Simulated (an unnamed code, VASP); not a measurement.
MgSe in VASP and in the unnamed code

```xyz
2
Lattice="0.0000 2.7546 2.7546 2.7546 0.0000 2.7546 2.7546 2.7546 0.0000" Properties=species:S:1:pos:R:3 pbc="T T T"
Se    2.7546    2.7546    2.7546
Mg    0.0000    0.0000    0.0000
```

Alike in both runs: functional PBE; k mesh 6 × 6 × 6; no spin polarisation.

The unnamed code relaxed the structure, and its values are those at the end. VASP's run is a single point on that final structure, the one shown.

|  | VASP | unnamed code |
| --- | --- | --- |
| version | VASP 6.6.1 | unnamed code |
| potentials or method | VASP PAW PBE potentials, release 64 (Se, Mg), cutoff 600 eV | PAW plane waves |
| occupations | tetrahedron | tetrahedron-uncorrected |
| valence electrons in the cell | 8 | 26 |

```csv
,VASP,unnamed code,unnamed code less VASP
gap on the k mesh at the Fermi level (eV),1.74,1.77,+0.023
pressure (GPa),-0.1,0.0,+0.12
```

VASP's potentials hold 8 valence electrons a cell and the unnamed code's 26, so a difference there can come from the potentials and not from the codes. The unnamed code's warnings: band table not solved further, forces under tetrahedra.

How long it took:

|  | VASP | unnamed code |
| --- | --- | --- |
| wall time | not given | 4.6 s |
| run on | 1 core | 1 thread |
| processor | Intel Xeon 8259CL | Intel Xeon Platinum 8488C (Sapphire Rapids) |
| launch command | `mpirun -np 1 vasp_std > vasp.out` | `dft run input.yaml --threads 1 --pin off --max-ram 2560MiB --backend cpu --events-out ev --progress --plain --runs-dir out` |

Each run was timed once on a host shared with other jobs, which can slow it. The unnamed code's time covers its whole relaxation, of 5 steps. The unnamed code was a development build.
